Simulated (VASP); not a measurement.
A run of VASP 6.6.1 is set up as follows.

File INCAR:

```
SYSTEM = Pb
PREC = Accurate
ENCUT = 520
EDIFF = 1E-8
ISMEAR = -1
SIGMA = 0.05
LREAL = .False.
LASPH = .True.
NELM = 60
ALGO = Normal
ISIF = 2
LWAVE = .False.
LCHARG = .False.
LEFG = .True.
NBANDS = 13
```

The input KPOINTS:

```
Automatic mesh
0
Gamma
  13 13 13
  0 0 0
```

Contents of POSCAR:

```
Pb
1.0
   -1.9979355458      1.9979355458      1.9979355458
    1.9979355458     -1.9979355458      1.9979355458
    1.9979355458      1.9979355458     -1.9979355458
Pb
1
Direct
    0.0000000000      0.0000000000      0.0000000000
```

Potentials or basis: VASP PAW LDA potentials, release 64 (Pb_d).

Launch:

```bash
$ cat potpaw_LDA.64/Pb_d/POTCAR > POTCAR
$ mpirun -np 1 vasp_std > vasp.out
```

(1) Predict the pressure.

(2) What does it give for the band gap on the k mesh?

## Answers

(1) -4.0 GPa.

(2) zero (band 7 reaches 13.57 eV, above the bottom of band 8 at 4.65 eV).

Caveat: without QUAD_EFG the Cq values of the log hold for a quadrupole moment of 1 mb, not for the nuclei; spin-orbit coupling is left out, which moves the levels of the heavy elements.

Cost: the VASP run behind this took 12 s of wall time on one MPI rank of Intel Xeon 6975P-C (Granite Rapids). The host was shared with other jobs, which can slow a run.
